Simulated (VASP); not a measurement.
Here is a VASP 6.6.1 calculation.

File INCAR:

```
SYSTEM = ZnO
PREC     = Accurate       ! precision mode
ENCUT    = 520            ! plane-wave cutoff, eV
EDIFF    = 1E-6           ! SCF threshold, eV
ISMEAR   = 0              ! smearing method
SIGMA    = 0.02           ! smearing width, eV
LREAL    = .False.        ! projectors in reciprocal space
LASPH    = .True.         ! aspherical terms in the spheres
NELM     = 120            ! most SCF steps
ALGO     = Normal         ! electronic algorithm
ISIF     = 2              ! what is computed and relaxed
LWAVE    = .False.        ! write WAVECAR
LCHARG   = .False.        ! write CHGCAR
LDIPOL   = .True.       
IDIPOL   = 3            
DIPOL    = 0.5 0.5 0.500
GGA      = PE             ! functional
IVDW     = 12             ! dispersion correction
NBANDS   = 16             ! bands
GGA_COMPAT= .False.      
NELMDL   = -8
```

File KPOINTS:

```
regular mesh
0
Gamma
  9 9 1
  0 0 0
```

The input POSCAR:

```
ZnO
1.0
    3.4020000000      0.0000000000      0.0000000000
   -1.7010000000      2.9462184237      0.0000000000
    0.0000000000      0.0000000000     28.0000000000
Zn O
1 1
Direct
    0.3333333333      0.6666666667      0.5178571429
    0.6666666667      0.3333333333      0.4821428571
```

Potentials or basis: VASP PAW PBE potentials, release 64 (Zn, O).

Run with:

```bash
$ cat potpaw_PBE.64/Zn/POTCAR potpaw_PBE.64/O/POTCAR > POTCAR
$ mpirun -np 1 vasp_std > vasp.out
```

Problem. Predict the band gap on the k mesh.

Solution. 0.58 eV.

Problem. Estimate the dispersion energy per atom.

Solution. -0.074 eV.

Problem. Predict the largest force.

Solution. 3.918 eV/Å.

Forces in eV/Å, atoms in the order of the input:
```
Zn   0.000  0.000 -3.918
O    0.000  0.000  3.918
```

Caveat: semilocal functionals underestimate gaps, and a narrow one can read as zero.

Time and hardware: the PBE+D3(BJ) single point behind this (2 atoms in its input) needed 94 s of wall time on one MPI rank of Intel Xeon 8481C. The host was shared, so the time is rough.
